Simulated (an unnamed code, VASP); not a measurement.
**WC in VASP and in the unnamed code**

```
W C
1.0
     2.88496    0.00000    0.00000
    -1.44248    2.49845    0.00000
     0.00000    0.00000    2.81157
W C
1 1
Direct
  0.00000 0.00000 0.00000
  0.66667 0.33333 0.50000
```

Alike in both runs: functional LDA; k mesh 15 × 15 × 12; occupations fermi-dirac, width 0.15 eV; no spin polarisation.

The unnamed code relaxed the structure, and its values are those at the end. VASP's run is a single point on that final structure, the one shown.

|  | VASP | unnamed code |
| --- | --- | --- |
| version | VASP 6.6.1 | unnamed code |
| potentials or method | VASP PAW LDA potentials, release 64 (W_sv, C), cutoff 520 eV | scalar-relativistic, plane waves, PAW |
| valence electrons in the cell | 18 | 18 |

The unnamed code gave:

```
gap on the k mesh at the Fermi level (eV) : none
pressure (GPa)                            : 0.0
```

Question: Which values does VASP return?

Answer: gap on the k mesh at the Fermi level (eV): none; pressure (GPa): 2.6.

LDA's correlation is that of Perdew and Zunger in VASP and of Perdew and Wang (1992) in the unnamed code. A gap of «none» marks a metal or a gap that the smearing closes.

Neither program's run includes spin-orbit coupling.

How long it took:

- unnamed code: 7.2 s of wall time on 4 threads of an Arm Neoverse V2, started by `dft run input.yaml --threads 4 --pin off --max-ram 10240MiB --backend cpu --events-out ev --progress --plain --runs-dir out`.

Each time is that of a single run on a shared host, so it is rough. The unnamed code's time covers its whole relaxation, of 5 steps. The unnamed code was a development build. These times show the scale of the cost.
